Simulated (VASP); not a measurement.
Input of a VASP 6.6.1 run:

Contents of INCAR:

```
PREC = Accurate
ENCUT = 500
EDIFF = 1E-6
ISMEAR = 0
SIGMA = 0.1
LREAL = False
LASPH = True
NELM = 120
ALGO = Normal
ISIF = 2
LWAVE = False
LCHARG = False
GGA = PS
NBANDS = 13
GGA_COMPAT = False
```

Contents of KPOINTS:

```
regular mesh
0
Gamma
  15 15 15
```

The input POSCAR:

```
Pb
1.0
   -1.9564753346      1.9564753346      1.9564753346
    1.9564753346     -1.9564753346      1.9564753346
    1.9564753346      1.9564753346     -1.9564753346
Pb
1
Direct
    0.0000000000      0.0000000000      0.0000000000
```

Potentials or basis: VASP PAW PBE potentials, release 64 (Pb_d).

Run with:

```console
$ cat potpaw_PBE.64/Pb_d/POTCAR > POTCAR
$ mpirun -np 1 vasp_std > vasp.out
```

(1) Estimate the pressure.

(2) Estimate the band gap on the k mesh.

Results:

(1) -0.1 GPa.

(2) zero (bands 7 and 8 overlap by 9.86 eV).

Caveat: the PAW data sets were made with another functional, which shifts forces and pressure a little; spin-orbit coupling is left out, which moves the levels of the heavy elements.

The PBEsol single point behind this needed 18 s of wall time on one MPI rank of Intel Xeon 8481C. The host was shared with other jobs, which can slow a run.
